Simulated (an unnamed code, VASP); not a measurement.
One calculation of Si3B, two programs

```xyz
8
Lattice="3.4544 0.0000 0.0000 0.0000 7.2154 0.0000 0.0000 0.0000 5.2047" Properties=species:S:1:pos:R:3 pbc="T T T"
Si    1.7272    5.2922    0.8121
Si    1.7272    1.9232    0.8121
Si    0.0000    5.5309    4.3926
Si    0.0000    1.6845    4.3926
Si    0.0000    3.6077    2.9756
Si    1.7272    0.0000    2.2291
B     1.7272    3.6077    1.9070
B     0.0000    0.0000    3.2977
```

Change from the starting cell: the structure that the rattled cell fell into.

Alike in both runs: task relaxation of cell and atoms; functional PBE; k mesh 10 × 4 × 6; occupations gaussian, width 0.1 eV; no spin polarisation.

```csv
,VASP,unnamed code
version,VASP 6.6.1,unnamed code
potentials or method,"VASP PAW PBE potentials, release 64 (Si, B)","scalar-relativistic, plane waves, PAW"
plane-wave cutoff (eV),600,420
valence electrons in the cell,30,30
```

The unnamed code gave:

| Item | Value |
| --- | --- |
| gap on the k mesh at the Fermi level, each at its own relaxed structure (eV) | none |
| relaxed volume (Å³/atom) | 16.16 |
| relaxed length of the cell vector where the two differ most in proportion (Å) | 7.247 |

Problem. Estimate VASP's values.

Solution. gap on the k mesh at the Fermi level, each at its own relaxed structure (eV): none; relaxed volume (Å³/atom): 16.15; relaxed length of the cell vector where the two differ most in proportion (Å): 7.242.

A gap of «none» marks a metal or a gap that the smearing closes.

Time and hardware:

- unnamed code: 107 s of wall time on 1 thread of an Arm Neoverse V2, started by `dft run input.yaml --threads 1 --pin off --max-ram 2560MiB --backend cpu --events-out ev --progress --plain --runs-dir out`.

Each time is that of a single run on a host shared with other jobs, which can slow it. The unnamed code's time covers its whole relaxation, of 8 steps. The unnamed code was a development build. These times show the scale of the cost.
